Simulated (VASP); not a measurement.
**Hf7GaO15 (a cell with a defect): single point with PBE**

System: Hf7GaO15 (a cell with a defect).

```
CELL_PARAMETERS angstrom
-0.89291 5.21249 5.27760
4.26871 0.00000 5.27256
5.16162 5.21249 -0.00503
ATOMIC_POSITIONS crystal
Hf 0.44972 0.26874 0.99775
Hf 0.96568 0.74628 0.49598
Hf 0.01657 0.77864 0.93666
Hf 0.51560 0.29150 0.43563
Hf 0.06053 0.22109 0.49264
Hf 0.55277 0.72850 0.00501
Hf 0.98927 0.22048 0.05191
Ga 0.47829 0.70434 0.55821
O 0.13485 0.84290 0.60242
O 0.63001 0.34208 0.10889
O 0.11432 0.41173 0.13556
O 0.78046 0.57706 0.54560
O 0.37456 0.67393 0.87528
O 0.85243 0.14954 0.40547
O 0.41011 0.05245 0.43019
O 0.88535 0.59051 0.86555
O 0.30400 0.03654 0.03760
O 0.02861 0.13710 0.79927
O 0.52947 0.62685 0.30693
O 0.20259 0.46698 0.44211
O 0.69682 0.96813 0.94848
O 0.45888 0.37455 0.69514
O 0.96414 0.88296 0.18616
```

```yaml
Program: VASP 6.6.1
Task: single point
Functional: PBE
Potentials_or_basis: VASP PAW PBE potentials, release 64 (Hf_pv, Ga_d, O)
Cutoff: 520 eV
k_mesh: 1 × 1 × 1, shifted
Occupations: fermi-dirac, width 0.01 eV
Spin: no spin polarisation
Dipole_correction: no
Charge: 1
Further_INCAR_settings: ALGO = Normal; EDIFF = 1e-06; NBANDS = 104; NELECT = 172.0
```

```yaml
Largest_force: 0.273 eV/Å
```

Forces in eV/Å, atoms in the order of the input:
```
Hf  -0.105 -0.122  0.080
Hf  -0.111  0.007  0.058
Hf   0.084  0.037  0.144
Hf   0.049 -0.076  0.144
Hf   0.151  0.197  0.114
Hf   0.091  0.108  0.042
Hf  -0.063 -0.064 -0.132
Ga   0.016  0.022  0.064
O    0.161 -0.125 -0.083
O    0.103 -0.013 -0.101
O   -0.071  0.037 -0.051
O   -0.051  0.121  0.080
O    0.067  0.064 -0.063
O   -0.063 -0.034  0.021
O    0.086 -0.054  0.090
O   -0.001  0.009  0.030
O    0.033  0.064  0.055
O   -0.023 -0.039 -0.020
O   -0.099 -0.104 -0.106
O   -0.005 -0.083 -0.141
O   -0.036 -0.048 -0.098
O   -0.144  0.037 -0.162
O   -0.068  0.061  0.034
```

Levels at points of the mesh, in eV from the Fermi level:
```csv
k point,band 83,band 84,band 85,band 86,band 87,band 88,band 89,band 90
"(0.25, 0.25, 0.25)",-0.90,-0.76,-0.64,-0.26,3.18,4.07,4.22,4.48
```

Wall time 2.5 min on 1 thread of Intel(R) Xeon(R) Processor (Emerald Rapids) (shared host), peak memory 0.41 GiB.

Caveat: the k points lie up to 0.55 Å⁻¹ apart; the cell carries a net charge on a neutralising background, which shifts energy and pressure; the cell is charged against a uniform background, so pressure and absolute levels hang on convention; spin-orbit coupling is left out, which moves the levels of the heavy elements.
